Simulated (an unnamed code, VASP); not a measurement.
**Pt in VASP and in the unnamed code**

Contents of INCAR:

```
SYSTEM = Pt
PREC = Accurate ; ENCUT = 520
EDIFF = 1E-6 ; ISMEAR = 0
SIGMA = 0.15 ; LREAL = .FALSE.
LASPH = .TRUE. ; NELM = 100
ALGO = Normal ; ISIF = 2
LWAVE = .FALSE. ; LCHARG = .FALSE.
GGA = CA ; NBANDS = 11
```

The input KPOINTS:

```
Automatic mesh
0
G
  20 20 20
  0 0 0
```

POSCAR

```
Pt
1.0
   -0.0973383644      1.8980981062      1.8980981062
    1.8980981062     -0.0973383644      1.8980981062
    1.8980981062      1.8980981062     -0.0973383644
Pt
1
Direct
    0.0000000000      0.0000000000      0.0000000000
```

Input for the unnamed code:

```yaml
crystal:
  lattice:
    - [-0.0973383644, 1.8980981062, 1.8980981062]
    - [1.8980981062, -0.0973383644, 1.8980981062]
    - [1.8980981062, 1.8980981062, -0.0973383644]
  atoms:
    - { symbol: Pt, position: [0.0, 0.0, 0.0] }
basis:
  ecutwfc: 420
kpoints:
  mp_grid: { grid: [20, 20, 20] }
hamiltonian:
  xc: lda
  pseudopotentials: { kind: paw, paw: { folder: soft_1 } }
scf:
  occupations: { method: gaussian, width: 0.15 }
output:
  forces: true
  stress: true
  eigenvalues: true
```

Change from the starting cell: equal engineering shear yz, xz and xy -0.0500, equal normal strain along x, y and z +0.0000.

Alike in both runs: task single point; functional LDA; k mesh 20 × 20 × 20; occupations gaussian, width 0.15 eV; no spin polarisation.

```csv
,VASP,unnamed code
version,VASP 6.6.1,unnamed code
potentials or method,"VASP PAW LDA potentials, release 64 (Pt), cutoff 520 eV","scalar-relativistic, plane waves, PAW"
valence electrons in the cell,10,18
```

VASP gave:

| Property | Result |
| --- | --- |
| gap on the k mesh at the Fermi level (eV) | none |
| pressure (GPa) | 3.2 |
| traceless stress, the component that is largest in VASP (GPa) | 4.65 |

Task: Estimate the unnamed code's values.

Result: gap on the k mesh at the Fermi level (eV): none; pressure (GPa): 2.5; traceless stress, the component that is largest in VASP (GPa): 4.55.

LDA's correlation is that of Perdew and Zunger in VASP and of Perdew and Wang (1992) in the unnamed code. A gap of «none» marks a metal or a gap that the smearing closes. VASP's potentials hold 10 valence electrons a cell and the unnamed code's 18, so a difference there can come from the potentials and not from the codes.

Neither program's run includes spin-orbit coupling.

Time and hardware:

- unnamed code: 4.5 s of wall time on 1 thread of an Intel Xeon 6975P-C (Granite Rapids), started by `dft run input.yaml --threads 1 --pin off --max-ram 2048MiB --backend cpu --events-out ev --progress --plain --runs-dir out`.

Each time is that of a single run on a shared host, so it is rough. A time includes anything else that the run computed. The unnamed code was a development build. These times show the scale of the cost.
